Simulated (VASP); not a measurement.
## W: relaxation of cell and atoms with PBE

Crystal: W.

```
W
1.0
     4.46976    0.00000    0.00000
    -2.23488    3.87092    0.00000
     0.00000    0.00000    2.77125
W
3
Direct
  0.00000 0.00000 0.00000
  0.33333 0.66667 0.50000
  0.66667 0.33333 0.50000
```

This isn't the form of W at room conditions, which is bcc.

| Quantity | Value |
| --- | --- |
| Program | VASP 6.6.1 |
| Task | relaxation of cell and atoms |
| Functional | PBE |
| Potentials or basis | VASP PAW PBE potentials, release 64 (W_sv) |
| Cutoff | 600 eV |
| k mesh | 8 × 8 × 11 |
| Occupations | fermi-dirac, width 0.08 eV |
| Spin | no spin polarisation |
| Target pressure | 8.7 GPa |
| Dipole correction | no |
| Further INCAR settings | ALGO = Normal; EDIFF = 1e-06; IBRION = 2; EDIFFG = -0.005; NSW = 60; ISIF = 3 |

```yaml
Relaxed_volume: 16.09 Å³/atom
Relaxed_cell: a = 4.640 Å, b = 4.640 Å, c = 2.589 Å, α = 90.00°, β = 90.00°, γ = 120.00°
Space_group_after_relaxing_to_0.1_Å: P6/mmm (No. 191)
Energy_change_on_relaxing_the_run_minimises_the_enthalpy: -169.0 meV/atom
Ionic_steps: 10
Pressure_after_relaxing: 8.7 GPa
Band_gap_on_the_k_mesh: zero (bands 21 and 22 overlap by 0.70 eV)
```

The path:
```csv
step,energy change (eV),largest force (eV/Å),pressure (GPa),volume (Å³)
1,0.0000,0.0000,11.58,47.95
2,-0.3272,0.0000,3.93,49.51
3,-0.5372,0.0000,3.93,49.05
4,-0.5331,0.0000,4.22,48.98
5,-0.5356,0.0000,4.12,49.01
6,-0.2668,0.0000,24.68,46.15
7,-0.5105,0.0000,8.30,48.35
8,-0.5095,0.0000,8.43,48.33
9,-0.5037,0.0000,9.00,48.22
10,-0.5070,0.0000,8.71,48.28
```

Final structure:
```
W
1.0
     4.63982    0.00000    0.00000
    -2.31991    4.01820    0.00000
     0.00000    0.00000    2.58947
W
3
Cartesian
  0.0000 0.0000 0.0000
  0.0000 2.6788 1.2947
  2.3199 1.3394 1.2947
```

Levels at points of the mesh, in eV from the Fermi level:
```csv
k point,band 18,band 19,band 20,band 21,band 22,band 23,band 24,band 25
"(0.00, 0.00, 0.00)",-2.48,-2.48,-2.28,-0.29,-0.29,2.19,2.19,2.23
"(0.50, 0.00, 0.00)",-2.85,-2.27,-2.12,0.40,0.99,2.48,2.49,3.20
```

Wall time 6.9 min on 1 thread of Intel(R) Xeon(R) Platinum 8259CL CPU @ 2.50GHz (Skylake/Cascade Lake), with other jobs on the host, peak memory 0.23 GiB.

Caveat: the cell is relaxed towards a set pressure, so the run minimises the enthalpy, not the energy; spin-orbit coupling is left out, which moves the levels of the heavy elements.
